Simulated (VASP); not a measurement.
Ag, 2 atoms in the cell. The structure is orthorhombic, space group Immm (No. 71). Conventional cell: a = 2.835 Å, b = 2.996 Å, c = 4.009 Å, α = 90.00°, β = 90.00°, γ = 90.00°. Within 3.7 Å of Ag (site symmetry mmm) lie 12 Ag at 2.83 to 3.00 Å.  This cell differs from its parent crystal: uniaxial strain along a: +4.5 %.

```yaml
Program: VASP 6.6.1
Task: single point
Functional: PBEsol
Potentials_or_basis: VASP PAW PBE potentials, release 64 (Ag)
Cutoff: 520 eV
k_mesh: 18 × 18 × 14
Occupations: gaussian, width 0.1 eV
Spin: no spin polarisation
Dipole_correction: no
Further_INCAR_settings: ALGO = Fast; EDIFF = 1e-06; NBANDS = 18
```

Potentials or basis: VASP PAW PBE potentials, release 64 (Ag).

Run with:

```console
$ cat potpaw_PBE.64/Ag/POTCAR > POTCAR
$ mpirun -np 1 vasp_std > vasp.out
```

Hardware: 1 thread of Intel(R) Xeon(R) Platinum 8488C (Sapphire Rapids) (shared host).

Estimate the wall time of this run.

Run time: 2.4 min on 1 thread of Intel(R) Xeon(R) Platinum 8488C (Sapphire Rapids), on a shared host, peak memory 0.47 GiB. Counts: scf iterations 12, k points 800.
